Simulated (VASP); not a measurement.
AlAs: single point with PBEsol

AlAs:

```
CELL_PARAMETERS angstrom
0.00000 2.83711 2.83711
2.83711 0.00000 2.83711
2.83711 2.83711 0.00000
ATOMIC_POSITIONS crystal
As 0.75000 0.75000 0.75000
Al 0.00000 0.00000 0.00000
```

* Program: VASP 6.6.1
* Task: single point
* Functional: PBEsol
* Potentials or basis: VASP PAW PBE potentials, release 64 (As, Al)
* Cutoff: 500 eV
* k mesh: 8 × 8 × 8
* Occupations: fermi-dirac, width 0.05 eV
* Spin: no spin polarisation
* Dipole correction: no
* Further INCAR settings: ALGO = Normal; EDIFF = 1e-06; NBANDS = 11

| Property | Result |
| --- | --- |
| Pressure | 0.3 GPa |
| Band gap on the k mesh | 1.33 eV (least direct gap 1.92 eV) |

Levels at points of the mesh, in eV from the valence-band top:
| k point | band 1 | band 2 | band 3 | band 4 | band 5 | band 6 | band 7 | band 8 |
| --- | --- | --- | --- | --- | --- | --- | --- | --- |
| (0.00, 0.00, 0.00) | -11.85 | 0.00 | 0.00 | 0.00 | 1.92 | 4.25 | 4.25 | 4.25 |
| (0.50, 0.00, 0.00) | -10.44 | -5.57 | -0.82 | -0.82 | 2.05 | 4.63 | 4.63 | 7.56 |
| (0.50, 0.50, 0.00) | -9.89 | -5.42 | -2.17 | -2.17 | 1.33 | 2.22 | 10.23 | 10.23 |

It took 13 s on 1 thread of Intel(R) Xeon(R) Platinum 8488C (Sapphire Rapids) (shared host), peak memory 0.17 GiB.

Caveat: the PAW data sets were made with another functional, which shifts forces and pressure a little. Expect the measured gap to be larger: semilocal functionals such as PBEsol lack the derivative discontinuity.
